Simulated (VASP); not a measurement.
# Na (Im-3m) in VASP: further runs

Na is run at these levels: r2SCAN; tasks: single point.

Everything below comes from runs of VASP 6.6.1. Logs are shortened: lines on timing, memory, paths and dates and some standing lists are left out, and cuts for length are marked.

**1. The cell of the first run**

Symmetry: Im-3m, No. 229, cubic system. Conventional cell: a = 4.049 Å, b = 4.049 Å, c = 4.049 Å, α = 90.00°, β = 90.00°, γ = 90.00°. Within 4.6 Å of Na (site symmetry m-3m) lie 14 Na at 3.51 to 4.05 Å.

**2. Single point, r2SCAN (33.18 Å³/atom)**

The input, POSCAR:

```
Na
1.0
   -2.0243748896      2.0243748896      2.0243748896
    2.0243748896     -2.0243748896      2.0243748896
    2.0243748896      2.0243748896     -2.0243748896
Na
1
Direct
    0.0000000000      0.0000000000      0.0000000000
```

The input, INCAR.step1:

```
PREC = Accurate
ENCUT = 520
ISMEAR = -1
SIGMA = 0.1
LREAL = F
LASPH = T
NELM = 100
NBANDS = 10
GGA = PE
ALGO = Normal
EDIFF = 1E-4
LWAVE = T
LCHARG = F
```

The input, INCAR.step2:

```
PREC = Accurate
ENCUT = 520
EDIFF = 1E-6
ISMEAR = -1
SIGMA = 0.1
LREAL = F
LASPH = T
NELM = 100
ALGO = Normal
ISIF = 2
LWAVE = F
LCHARG = F
METAGGA = R2SCAN
LMIXTAU = T
NBANDS = 10
ISTART = 1
```

The input, KPOINTS:

```
Automatic mesh
0
Gamma
  17 17 17
```

Potentials or basis: VASP PAW PBE potentials, release 64 (Na_pv).

On the command line:

```bash
cat potpaw_PBE.64/Na_pv/POTCAR > POTCAR
cp INCAR.step1 INCAR
mpirun -np 1 vasp_std > vasp.out
cp INCAR.step2 INCAR
mpirun -np 1 vasp_std > vasp.out
```

OUTCAR:

```text
PREC = Accurate
   ENCUT = 520
   EDIFF = 1E-6
   ISMEAR = -1
   LREAL = F
   LASPH = T
   NELM = 100
   ISIF = 2
   METAGGA = R2SCAN
   ISTART = 1

 ion  position               nearest neighbor table
   1  0.000  0.000  0.000-

  LATTYP: Found a body centered cubic cell.
 ALAT       =     4.0487497792

  Lattice vectors:

 A1 = (  -2.0243748896,   2.0243748896,   2.0243748896)
 A2 = (   2.0243748896,  -2.0243748896,   2.0243748896)
 A3 = (   2.0243748896,   2.0243748896,  -2.0243748896)

Analysis of symmetry for initial positions (statically):
=====================================================================
 Subroutine PRICEL returns:
 Original cell was already a primitive cell.

 Routine SETGRP: Setting up the symmetry group for a
 body centered cubic supercell.

 Subroutine GETGRP returns: Found 48 space group operations
 (whereof 48 operations were pure point group operations)
 out of a pool of 48 trial point group operations.

The static configuration has the point symmetry O_h .

Analysis of symmetry for dynamics (positions and initial velocities):
=====================================================================
 Subroutine PRICEL returns:
 Original cell was already a primitive cell.

 Routine SETGRP: Setting up the symmetry group for a
 body centered cubic supercell.

 Subroutine GETGRP returns: Found 48 space group operations
 (whereof 48 operations were pure point group operations)
 out of a pool of 48 trial point group operations.

The dynamic configuration has the point symmetry O_h .

 Subroutine INISYM returns: Found 48 space group operations
 (whereof 48 operations are pure point group operations),
 and found     1 'primitive' translations

----------------------------------------------------------------------------------------

                                     Primitive cell

  volume of cell :      33.1843

  direct lattice vectors                    reciprocal lattice vectors
    -2.024374890  2.024374890  2.024374890     0.000000000  0.246989825  0.246989825
     2.024374890 -2.024374890  2.024374890     0.246989825  0.000000000  0.246989825
     2.024374890  2.024374890 -2.024374890     0.246989825  0.246989825  0.000000000

  length of vectors
     3.506320162  3.506320162  3.506320162     0.349296360  0.349296360  0.349296360

  position of ions in fractional coordinates (direct lattice)
     0.000000000  0.000000000  0.000000000
[... 79 lines left out ...]
   NSW    =      0    number of steps for IOM
   IBRION =     -1    ionic relax: 0-MD 1-quasi-New 2-CG
   NFREE  =      0    steps in history (QN), initial steepest desc. (CG)
   ISIF   =      2    stress and relaxation
   ISYM   =      2    0-nonsym 1-usesym 2-fastsym
   POTIM  = 0.5000    time-step for ionic-motion
   TEBEG  =    0.0;   TEEND  =   0.0 temperature during run
   PSTRESS=    0.0 pullay stress
   NELECT =       7.0000    total number of electrons
   NUPDOWN=      -1.0000    fix difference up-down
   EMIN   =  10.00;   EMAX   =-10.00  energy-range for DOS
   EFERMI =   0.00;   METHOD = LEGACY
   ISMEAR =    -1;   SIGMA  =   0.10  broadening in eV -4-tet -1-fermi 0-gaus
   EFERMI_NEDOS =   21; number of points for ismear=-14 and -15
   IALGO  =     38    algorithm
   IMIX   =      4    mixing-type and parameters
     AMIX     =   0.40;   BMIX     =  1.00
     AMIX_MAG =   1.60;   BMIX_MAG =  1.00
  volume/ion in A,a.u.               =      33.18       223.94
  Fermi-wavevector in a.u.,A,eV,Ry     =   0.974533  1.841600 12.921652  0.949715
  Thomas-Fermi vector in A             =   2.105000
   LORBIT       =      0    0 simple, 1 ext, 2 COOP (PROOUT), +10 PAW based schemes
   METAGGA = R2SCAN    functional components
   LHFCALC =     F    Hartree Fock is set to
   AEXX    =    0.0000 exact exchange contribution
   IVDW    =     0    specifies the selected vdW correction
   LEPSILON=     F    determine dielectric tensor
   LRPA    =     F    only Hartree local field effects (RPA)
 non-spin polarized calculation
  energy-cutoff  :      520.00
  volume of cell :       33.18
 maximum number of plane-waves:       935
 NGX is ok and might be reduce to    28

 number of electron       7.0000008 magnetization

 Free energy of the ion-electron system (eV)
  ---------------------------------------------------
  ext. energy  EPLUGINS =         0.00000000
  ---------------------------------------------------
  free energy    TOTEN  =        -3.54616362 eV

  energy without entropy =       -3.53183204  energy(sigma->0) =       -3.53899783

 E-fermi :   0.6902     XC(G=0):  -7.2414

 val. band max:        0.6583320761   @ k =  -0.3529   0.4118   0.1765
 cond. band min:       0.7692971775   @ k =   0.4118   0.0588   0.0000
 fundamental gap:      0.1109651014
 Fermi energy:         0.6901576627

 k-point     1 :       0.0000    0.0000    0.0000
  band No.  band energies     occupation
      1     -25.2406      2.00000
      2     -25.2406      2.00000
      3     -25.2403      2.00000
      4      -3.0497      2.00000
      5      13.8406      0.00000
      6      13.8416      0.00000
      7      13.8416      0.00000
      8      15.1284      0.00000
      9      15.1284      0.00000
     10      15.7829      0.00000
[... 287 lines left out ...]
 k-point    24 :       0.1765    0.1765    0.0000
  band No.  band energies     occupation
      1     -25.2740      2.00000
      2     -25.2516      2.00000
      3     -25.2439      2.00000
      4      -1.1908      2.00000
      5       7.1040      0.00000
      6       8.1380      0.00000
      7      11.3814      0.00000
      8      13.5966      0.00000
      9      15.0354      0.00000
     10      17.4248      0.00000

 [... further k-points ...]

------------------------ aborting loop because EDIFF is reached ----------------------------------------

  FORCE on cell =-STRESS in cart. coord.  units (eV):
  Direction    XX          YY          ZZ          XY          YZ          ZX
  --------------------------------------------------------------------------------------
  -------------------------------------------------------------------------------------
  Total        0.2448277      0.2448277      0.2448277     -0.0000000      0.0000000     -0.0000000
  in kB       11.8205668     11.8205668     11.8205668     -0.0000000      0.0000000     -0.0000000
  external PRESSURE =      11.8205668 kB  Pullay stress =       0.0000000 kB

 VOLUME and BASIS-vectors are now :
 -----------------------------------------------------------------------------
  energy-cutoff  :      520.00
  volume of cell :       33.18
      direct lattice vectors                 reciprocal lattice vectors
    -2.024374890  2.024374890  2.024374890     0.000000000  0.246989825  0.246989825
     2.024374890 -2.024374890  2.024374890     0.246989825  0.000000000  0.246989825
     2.024374890  2.024374890 -2.024374890     0.246989825  0.246989825  0.000000000

 POSITION                                       TOTAL-FORCE (eV/Angst)
 -----------------------------------------------------------------------------------
      0.00000      0.00000      0.00000         0.000000      0.000000      0.000000
 -----------------------------------------------------------------------------------
    total drift:                                0.000000     -0.000000      0.000000

  FREE ENERGIE OF THE ION-ELECTRON SYSTEM (eV)
  ---------------------------------------------------
  free  energy   TOTEN  =        -3.5461636214 eV

  energy  without entropy=       -3.5318320446  energy(sigma->0) =       -3.53899783
```

OUTCAR.step1:

```text
PREC = Accurate
   ENCUT = 520
   ISMEAR = -1
   LREAL = F
   LASPH = T
   NELM = 100
[... 526 lines left out ...]

 POSITION                                       TOTAL-FORCE (eV/Angst)
 -----------------------------------------------------------------------------------
      0.00000      0.00000      0.00000         0.000000     -0.000000     -0.000000
 -----------------------------------------------------------------------------------
    total drift:                                0.000000      0.000000      0.000000

  FREE ENERGIE OF THE ION-ELECTRON SYSTEM (eV)
  ---------------------------------------------------
  free  energy   TOTEN  =        -1.3070053113 eV

  energy  without entropy=       -1.2920299519  energy(sigma->0) =       -1.29951763
```

It took 9.2 min on 1 thread of AMD EPYC 7R13, shared host; peak memory 0.15 GiB.

What came out:

| Property | Result |
| --- | --- |
| Free energy | -3.5462 eV |
| Pressure | 1.2 GPa |
| Band gap on the k mesh | zero (an odd number of electrons rules out a gap without spin polarisation) |

Caveat: the PAW data sets were made with another functional, which shifts forces and pressure a little.

**3. Single point, r2SCAN (34.69 Å³/atom)**

This run uses another cell than the first one, of 34.69 Å³/atom.

The input, POSCAR:

```
Na
1.0
   -2.0545938954      2.0545938954      2.0545938954
    2.0545938954     -2.0545938954      2.0545938954
    2.0545938954      2.0545938954     -2.0545938954
Na
1
Direct
    0.0000000000      0.0000000000      0.0000000000
```

The input, INCAR.step1:

```
SYSTEM = Na
ALGO     = Normal         ! electronic algorithm
EDIFF    = 1E-4           ! SCF threshold, eV
ENCUT    = 520            ! plane-wave cutoff, eV
GGA      = PE             ! functional
ISMEAR   = -1             ! smearing method
LASPH    = .TRUE.         ! aspherical terms in the spheres
LCHARG   = .FALSE.        ! write CHGCAR
LREAL    = .FALSE.        ! projectors in reciprocal space
LWAVE    = .TRUE.         ! write WAVECAR
NBANDS   = 10             ! bands
NELM     = 60             ! most SCF steps
PREC     = Accurate       ! precision mode
SIGMA    = 0.1            ! smearing width, eV
```

The input, INCAR.step2:

```
SYSTEM = Na
ALGO     = Normal         ! electronic algorithm
EDIFF    = 1E-6           ! SCF threshold, eV
ENCUT    = 520            ! plane-wave cutoff, eV
ISIF     = 2              ! what is computed and relaxed
ISMEAR   = -1             ! smearing method
ISTART   = 1            
LASPH    = .TRUE.         ! aspherical terms in the spheres
LCHARG   = .FALSE.        ! write CHGCAR
LMIXTAU  = .TRUE.       
LREAL    = .FALSE.        ! projectors in reciprocal space
LWAVE    = .FALSE.        ! write WAVECAR
METAGGA  = R2SCAN         ! meta-GGA
NBANDS   = 10             ! bands
NELM     = 60             ! most SCF steps
PREC     = Accurate       ! precision mode
SIGMA    = 0.1            ! smearing width, eV
```

The input, KPOINTS:

```
k-points
0
G
  17 17 17
  0 0 0
```

Potentials or basis: VASP PAW PBE potentials, release 64 (Na_pv).

On the command line:

```bash
cat potpaw_PBE.64/Na_pv/POTCAR > POTCAR
cp INCAR.step1 INCAR
mpirun -np 1 vasp_std > vasp.out
cp INCAR.step2 INCAR
mpirun -np 1 vasp_std > vasp.out
```

It took 7.9 min on 1 thread of AMD EPYC 7R13, shared host; peak memory 0.16 GiB.

Results (log left out):

| Quantity | Value |
| --- | --- |
| Free energy | -3.5543 eV |
| Pressure | 0.6 GPa |
| Band gap on the k mesh | zero (an odd number of electrons rules out a gap without spin polarisation) |

Levels at points of the mesh, in eV from the Fermi level:
```tsv
k point	band 1	band 2	band 3	band 4	band 5	band 6	band 7	band 8
(0.00, 0.00, 0.00)	-25.96	-25.96	-25.96	-3.64	12.85	12.85	12.85	14.11
```

Caveat: the PAW data sets were made with another functional, which shifts forces and pressure a little.

(Part 1 of 2 ends here.)

The gap in the log of VASP goes by the Fermi energy; the results here count the filled bands.